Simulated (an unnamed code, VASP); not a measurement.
Si4N: VASP beside the unnamed code

```
CELL_PARAMETERS angstrom
3.83334 0.00000 0.00000
0.00000 3.83334 0.00000
0.00000 0.00000 21.10348
ATOMIC_POSITIONS crystal
Si 0.00000 0.50000 0.18954
Si 0.00000 0.00000 0.25376
Si 0.50000 0.00000 0.32071
Si 0.50000 0.50000 0.38399
N 0.62500 0.00000 0.48824
```

Alike in both runs: task single point; functional PBE; dispersion D3(BJ); k mesh 7 × 7 × 1; occupations gaussian, width 0.05 eV; collinear spin.

|  | VASP | unnamed code |
| --- | --- | --- |
| version | VASP 6.6.1 | unnamed code |
| potentials or method | VASP PAW PBE potentials, release 64 (Si, N) | scalar-relativistic, plane waves, PAW |
| plane-wave cutoff (eV) | 520 | 420 |
| valence electrons in the cell | 21 | 21 |

```csv
,VASP,unnamed code,unnamed code less VASP
gap on the k mesh at the Fermi level (eV),none,none,-
rms of the force components (eV/Å),0.252,0.254,+0.0014
net moment per atom (μB),0.47,0.47,0.000
size of the moment on the site where the two differ most (μB),1.72,2.41,+0.684
```

Site moments also hang on the region over which each program counts them. Atom by atom the forces differ by 0.002 eV/Å (rms over components). A gap of «none» marks a metal or a gap that the smearing closes.

Run times:

- unnamed code: 25 s of wall time on 1 thread of an Arm Neoverse V2, started by `dft run input.yaml --threads 1 --pin off --max-ram 3072MiB --backend cpu --events-out ev --progress --plain --runs-dir out`.

Each time is that of a single run on a host shared with other jobs, which can slow it. A run may also have computed things that aren't shown. The unnamed code was a development build. These times show the scale of the cost.
